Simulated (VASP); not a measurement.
# Hf2Cl5 in VASP: single point with PBE

Aim: the single point of Hf2Cl5 with PBE.

Program: VASP 6.6.1. These are calculated values, not measurements. Logs are shortened: lines on timing, memory, paths and dates and some standing lists are left out, and cuts for length are marked.

**1. The cell of the first run**

The typed cell holds 7 atoms: a = 6.639 Å, b = 6.639 Å, c = 6.202 Å, α = 117.85°, β = 117.85°, γ = 89.54°.

The cell was generated, and may not be a known phase.

**2. Single point, PBE**

INCAR

```
PREC = Accurate ; ENCUT = 500
EDIFF = 1E-6 ; ISMEAR = 0
SIGMA = 0.2 ; LREAL = F
LASPH = T ; NELM = 120
ALGO = Normal ; ISIF = 2
LWAVE = F ; LCHARG = F
GGA = PE ; NBANDS = 36
GGA_COMPAT = F
```

KPOINTS

```
Automatic mesh
0
Gamma
  3 3 3
```

POSCAR

```
Hf2Cl5
1.0
    4.7128927481     -4.6755214362     -0.0531739584
    4.7128927481      4.6755214362     -0.0531739584
   -4.0287759381      0.0000000000      4.7159134775
Hf Cl
2 5
Direct
    0.8384516970      0.1615483030      0.5000000000
    0.1615483030      0.8384516970      0.5000000000
    0.0000000000      0.5000000000      0.5000000000
    0.5000000000      0.0000000000      0.5000000000
    0.0000000000      0.5000000000      0.0000000000
    0.5000000000      0.0000000000      0.0000000000
    0.0000000000      0.0000000000      0.0000000000
```

Potentials or basis: VASP PAW PBE potentials, release 64 (Hf_pv, Cl).

Command:

```
$ cat potpaw_PBE.64/Hf_pv/POTCAR potpaw_PBE.64/Cl/POTCAR > POTCAR
$ mpirun -np 1 vasp_std > vasp.out
```

OUTCAR:

```text
PREC = Accurate
   ENCUT = 500
   EDIFF = 1E-6
   ISMEAR = 0
   LREAL = F
   LASPH = T
   NELM = 120
   ISIF = 2
   GGA = PE

 ion  position               nearest neighbor table
   1  0.838  0.162  0.500-   5 2.50   6 2.50   3 2.50   4 2.50   2 3.02
   2  0.162  0.838  0.500-   6 2.50   5 2.50   3 2.50   4 2.50   1 3.02
   3  0.000  0.500  0.500-   1 2.50   2 2.50
   4  0.500  0.000  0.500-   1 2.50   2 2.50
   5  0.000  0.500  0.000-   2 2.50   1 2.50
   6  0.500  0.000  0.000-   1 2.50   2 2.50
   7  0.000  0.000  0.000-

  Warning from LATTYP: Got some problem with cell dimensions!
  Tried to take original basis but could not verify dimensions!
  LATTYP: Found a base centered monoclinic cell.
 ALAT       =     9.4253181660
 B/A-ratio  =     0.9921195983
 C/A-ratio  =     0.6580668524
 COS(beta)  =    -0.6579808132

  Lattice vectors:

 A1 = (  -0.6841168100,   4.6755214362,  -4.6627395191)
 A2 = (  -0.6841168100,  -4.6755214362,  -4.6627395191)
 A3 = (  -4.0287759381,   0.0000000000,   4.7159134775)

Analysis of symmetry for initial positions (statically):
=====================================================================
 Subroutine PRICEL returns:
 Original cell was already a primitive cell.

 Routine SETGRP: Setting up the symmetry group for a
 base centered monoclinic supercell.

 Subroutine GETGRP returns: Found  4 space group operations
 (whereof  4 operations were pure point group operations)
 out of a pool of  4 trial point group operations.

The static configuration has the point symmetry C_2h.

Analysis of symmetry for dynamics (positions and initial velocities):
=====================================================================
 Subroutine PRICEL returns:
 Original cell was already a primitive cell.

 Routine SETGRP: Setting up the symmetry group for a
 base centered monoclinic supercell.

 Subroutine GETGRP returns: Found  4 space group operations
 (whereof  4 operations were pure point group operations)
 out of a pool of  4 trial point group operations.

The dynamic configuration has the point symmetry C_2h.

 Subroutine INISYM returns: Found  4 space group operations
 (whereof  4 operations are pure point group operations),
 and found     1 'primitive' translations

----------------------------------------------------------------------------------------

                                     Primitive cell

  volume of cell :     205.8293

  direct lattice vectors                    reciprocal lattice vectors
     4.712892748 -4.675521436 -0.053173958     0.107124495 -0.106939944  0.091515799
     4.712892748  4.675521436 -0.053173958     0.107124495  0.106939944  0.091515799
    -4.028775938  0.000000000  4.715913478     0.002415750  0.000000000  0.214111756

  length of vectors
     6.638876880  6.638876880  6.202489459     0.176881176  0.176881176  0.214125383

  position of ions in fractional coordinates (direct lattice)
     0.838451697  0.161548303  0.500000000
     0.161548303  0.838451697  0.500000000
     0.000000000  0.500000000  0.500000000
     0.500000000  0.000000000  0.500000000
     0.000000000  0.500000000  1.000000000
     0.500000000  0.000000000  1.000000000
     0.000000000  0.000000000  0.000000000

  ion indices of the primitive-cell ions
   primitive index   ion index
                 1           1
                 2           2
                 3           3
                 4           4
                 5           5
                 6           6
                 7           7

----------------------------------------------------------------------------------------

 KPOINTS: Automatic mesh

Automatic generation of k-mesh.
 Grid dimensions read from file:
 generate k-points for:    3    3    3

 Generating k-lattice:

  Cartesian coordinates                     Fractional coordinates (reciprocal lattice)
     0.035708165 -0.035646648  0.030505266     0.333333333  0.000000000 -0.000000000
     0.035708165  0.035646648  0.030505266     0.000000000  0.333333333 -0.000000000
     0.000805250  0.000000000  0.071370585     0.000000000  0.000000000  0.333333333

  Length of vectors
     0.058960392  0.058960392  0.071375128

  Shift w.r.t. Gamma in fractional coordinates (k-lattice)
     0.000000000  0.000000000  0.000000000

 Subroutine IBZKPT returns following result:
 ===========================================

 Found     10 irreducible k-points:

 Following reciprocal coordinates:
            Coordinates               Weight
  0.000000  0.000000  0.000000      1.000000
  0.333333  0.000000 -0.000000      4.000000
  0.333333  0.333333 -0.000000      2.000000
 -0.333333  0.333333  0.000000      2.000000
 -0.000000 -0.000000  0.333333      2.000000
  0.333333  0.000000  0.333333      4.000000
 -0.333333 -0.000000  0.333333      4.000000
  0.333333  0.333333  0.333333      2.000000
 -0.333333  0.333333  0.333333      4.000000
 -0.333333 -0.333333  0.333333      2.000000
   k-points           NKPTS =     10   k-points in BZ     NKDIM =     10   number of bands    NBANDS=     36
   number of dos      NEDOS =    301   number of ions     NIONS =      7
   total plane-waves  NPLWV = 110592
   dimension x,y,z NGX =    48 NGY =   48 NGZ =   48
   dimension x,y,z NGXF=    96 NGYF=   96 NGZF=   96
   ions per type =               2   5
   NGX,Y,Z   is equivalent  to a cutoff of  12.02, 12.02, 12.87 a.u.
   NGXF,Y,Z  is equivalent  to a cutoff of  24.04, 24.04, 25.73 a.u.
 SYSTEM =  unknown system
   PREC   = accura    normal or accurate (medium, high low for compatibility)
   ISTART =      0    job   : 0-new  1-cont  2-samecut
   ICHARG =      2    charge: 1-file 2-atom 10-const
   ISPIN  =      1    spin polarized calculation?
   LNONCOLLINEAR =      F non collinear calculations
   LSORBIT =      F    spin-orbit coupling
   LASPH  =      T    aspherical Exc in radial PAW
   ENCUT  =  500.0 eV  36.75 Ry    6.06 a.u.  12.10 12.10 11.31*2*pi/ulx,y,z
   NELM   =    120;   NELMIN=  2; NELMDL= -5     # of ELM steps
   EDIFF  = 0.1E-05   stopping-criterion for ELM
   LREAL  =      F    real-space projection
   EDIFFG = 0.1E-04   stopping-criterion for IOM
   NSW    =      0    number of steps for IOM
   IBRION =     -1    ionic relax: 0-MD 1-quasi-New 2-CG
   NFREE  =      0    steps in history (QN), initial steepest desc. (CG)
   ISIF   =      2    stress and relaxation
   ISYM   =      2    0-nonsym 1-usesym 2-fastsym
   POTIM  = 0.5000    time-step for ionic-motion
   TEBEG  =    0.0;   TEEND  =   0.0 temperature during run
   PSTRESS=    0.0 pullay stress
   NELECT =      55.0000    total number of electrons
   NUPDOWN=      -1.0000    fix difference up-down
   EMIN   =  10.00;   EMAX   =-10.00  energy-range for DOS
   EFERMI =   0.00;   METHOD = LEGACY
   ISMEAR =     0;   SIGMA  =   0.20  broadening in eV -4-tet -1-fermi 0-gaus
   EFERMI_NEDOS =   21; number of points for ismear=-14 and -15
   IALGO  =     38    algorithm
   IMIX   =      4    mixing-type and parameters
     AMIX     =   0.40;   BMIX     =  1.00
     AMIX_MAG =   1.60;   BMIX_MAG =  1.00
  volume/ion in A,a.u.               =      29.40       198.43
  Fermi-wavevector in a.u.,A,eV,Ry     =   1.054452  1.992625 15.127888  1.111868
  Thomas-Fermi vector in A             =   2.189612
   LORBIT       =      0    0 simple, 1 ext, 2 COOP (PROOUT), +10 PAW based schemes
   GGA     = PE    functional components
   LHFCALC =     F    Hartree Fock is set to
   AEXX    =    0.0000 exact exchange contribution
   IVDW    =     0    specifies the selected vdW correction
   LEPSILON=     F    determine dielectric tensor
   LRPA    =     F    only Hartree local field effects (RPA)
 non-spin polarized calculation
 Gauss-broadening in eV      SIGMA  =   0.20
  energy-cutoff  :      500.00
  volume of cell :      205.83
 maximum number of plane-waves:      5245
   NGX = 25   NGY = 25   NGZ = 23

 number of electron      54.9999999 magnetization

 Free energy of the ion-electron system (eV)
  ---------------------------------------------------
  ext. energy  EPLUGINS =         0.00000000
  ---------------------------------------------------
  free energy    TOTEN  =       -36.20422399 eV

  energy without entropy =      -36.12731837  energy(sigma->0) =      -36.16577118

 E-fermi :   2.3243     XC(G=0):  -8.0404

 val. band max:        2.2839931934   @ k =  -0.3333   0.3333   0.3333
 cond. band min:       2.3486427392   @ k =   0.3333   0.3333   0.3333
 fundamental gap:      0.0646495458
 Fermi energy:         2.3242630254

 k-point     1 :       0.0000    0.0000    0.0000
  band No.  band energies     occupation
      1     -30.3568      2.00000
      2     -30.3385      2.00000
      3     -30.3113      2.00000
      4     -30.2968      2.00000
      5     -29.9744      2.00000
      6     -29.6859      2.00000
[... 28 lines left out ...]
     35       4.6497      0.00000
     36       5.5908      0.00000

 k-point     2 :       0.3333    0.0000   -0.0000
  band No.  band energies     occupation
      1     -30.3612      2.00000
      2     -30.3341      2.00000
      3     -30.3174      2.00000
      4     -30.2908      2.00000
      5     -29.9732      2.00000
      6     -29.6871      2.00000
[... 28 lines left out ...]
     35       4.8705      0.00000
     36       4.9701      0.00000

 k-point     3 :       0.3333    0.3333   -0.0000
  band No.  band energies     occupation
      1     -30.3651      2.00000
      2     -30.3302      2.00000
      3     -30.3227      2.00000
      4     -30.2855      2.00000
      5     -29.9721      2.00000
      6     -29.6884      2.00000
[... 28 lines left out ...]
     35       5.3145      0.00000
     36       5.5491      0.00000
[... 196 lines left out ...]
 k-point     9 :      -0.3333    0.3333    0.3333
  band No.  band energies     occupation
      1     -30.3636      2.00000
      2     -30.3337      2.00000
      3     -30.3185      2.00000
      4     -30.2878      2.00000
      5     -29.9727      2.00000
      6     -29.6878      2.00000
[... 28 lines left out ...]
     35       4.8693      0.00000
     36       5.4906      0.00000

 k-point    10 :      -0.3333   -0.3333    0.3333
  band No.  band energies     occupation
      1     -30.3616      2.00000
      2     -30.3350      2.00000
      3     -30.3164      2.00000
      4     -30.2905      2.00000
      5     -29.9732      2.00000
      6     -29.6871      2.00000
[... 28 lines left out ...]
     35       4.7464      0.00000
     36       5.5213      0.00000

------------------------ aborting loop because EDIFF is reached ----------------------------------------

  FORCE on cell =-STRESS in cart. coord.  units (eV):
  Direction    XX          YY          ZZ          XY          YZ          ZX
  --------------------------------------------------------------------------------------
  -------------------------------------------------------------------------------------
  Total       -0.7808900      0.0415008     -0.7554132      0.0000000      0.0000000     -0.0269461
  in kB       -6.0784568      0.3230426     -5.8801450      0.0000000      0.0000000     -0.2097487
  external PRESSURE =      -3.8785198 kB  Pullay stress =       0.0000000 kB

 VOLUME and BASIS-vectors are now :
 -----------------------------------------------------------------------------
  energy-cutoff  :      500.00
  volume of cell :      205.83
      direct lattice vectors                 reciprocal lattice vectors
     4.712892748 -4.675521436 -0.053173958     0.107124495 -0.106939944  0.091515799
     4.712892748  4.675521436 -0.053173958     0.107124495  0.106939944  0.091515799
    -4.028775938  0.000000000  4.715913478     0.002415750  0.000000000  0.214111756

 POSITION                                       TOTAL-FORCE (eV/Angst)
 -----------------------------------------------------------------------------------
      2.69850     -3.16488      2.30478        -0.000000      0.033213     -0.000000
      2.69850      3.16488      2.30478         0.000000     -0.033213      0.000000
      0.34206      2.33776      2.33137         0.000000      0.000000     -0.000000
      0.34206     -2.33776      2.33137         0.000000      0.000000     -0.000000
      2.35645      2.33776     -0.02659         0.000000      0.000000     -0.000000
      2.35645     -2.33776     -0.02659         0.000000     -0.000000     -0.000000
      0.00000      0.00000      0.00000         0.000000      0.000000     -0.000000
 -----------------------------------------------------------------------------------
    total drift:                                0.000000      0.000000     -0.000000

  FREE ENERGIE OF THE ION-ELECTRON SYSTEM (eV)
  ---------------------------------------------------
  free  energy   TOTEN  =       -36.2042239864 eV

  energy  without entropy=      -36.1273183712  energy(sigma->0) =      -36.16577118
```

Wall time 63 s (1 thread of Intel Xeon 8481C, shared host); peak memory 0.34 GiB.

Results:

| Item | Value |
| --- | --- |
| Free energy | -36.2042 eV |
| Pressure | -0.4 GPa |
| Largest force | 0.033 eV/Å |
| Band gap on the k mesh | zero (an odd number of electrons rules out a gap without spin polarisation) |

Forces on the atoms (eV/Å):
```
Hf   0.000  0.033  0.000
Hf   0.000 -0.033  0.000
Cl   0.000  0.000  0.000
Cl   0.000  0.000  0.000
Cl   0.000  0.000  0.000
Cl   0.000  0.000  0.000
Cl   0.000  0.000  0.000
```

Caveat: the k points lie up to 0.41 Å⁻¹ apart, too coarse for converged energies and pressures of a metal; spin-orbit coupling is left out, which moves the levels of the heavy elements; an odd number of electrons without spin polarisation forces a metal; a magnetic or distorted state may lie lower.

The gap in the log of VASP goes by the Fermi energy; the results here count the filled bands.